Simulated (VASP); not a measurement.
A run of VASP 6.6.1 is set up as follows.

INCAR

```
SYSTEM = SiPdRu5
PREC = Accurate ; ENCUT = 500
EDIFF = 1E-6 ; ISMEAR = 0
SIGMA = 0.2 ; LREAL = .False.
LASPH = .True. ; NELM = 120
ALGO = Normal ; ISIF = 2
LWAVE = .False. ; LCHARG = .True.
GGA = PE ; LELF = .True.
LVHAR = .True. ; NBANDS = 51
GGA_COMPAT = .False.
```

Contents of KPOINTS:

```
Automatic mesh
0
Gamma
  4 4 4
  0 0 0
```

Contents of POSCAR:

```
SiPdRu5
1.0
    0.0000000000      4.1254488783      4.1254488783
    4.1254488783      0.0000000000      4.1254488783
    4.1254488783      4.1254488783      0.0000000000
Si Ru Pd
1 5 1
Direct
    0.2500000000      0.2500000000      0.2500000000
    0.3974150487      0.3974150487      0.3974150487
    0.3974150487      0.3974150487      0.8077548540
    0.3974150487      0.8077548540      0.3974150487
    0.8077548540      0.3974150487      0.3974150487
    0.0000000000      0.0000000000      0.0000000000
    0.7500000000      0.7500000000      0.7500000000
```

Potentials or basis: VASP PAW PBE potentials, release 64 (Si, Ru_pv, Pd).

Run with:

```sh
$ cat potpaw_PBE.64/Si/POTCAR potpaw_PBE.64/Ru_pv/POTCAR potpaw_PBE.64/Pd/POTCAR > POTCAR
$ mpirun -np 1 vasp_std > vasp.out
```

Question: What does it give for the pressure?

Answer: -0.2 GPa.

Question: Estimate the largest force.

Answer: 0.050 eV/Å.

Question: Predict the band gap on the k mesh.

Answer: Zero (bands 42 and 43 overlap by 0.11 eV).

Forces on the atoms (eV/Å):
```
Si   0.000  0.000  0.000
Ru  -0.029 -0.029 -0.029
Ru   0.029  0.029 -0.029
Ru   0.029 -0.029  0.029
Ru  -0.029  0.029  0.029
Ru   0.000  0.000  0.000
Pd   0.000  0.000  0.000
```

The PBE single point behind this (7 atoms in its input) needed 2 min (wall time) on one MPI rank of Intel Xeon (Emerald Rapids). The host was shared with other jobs.
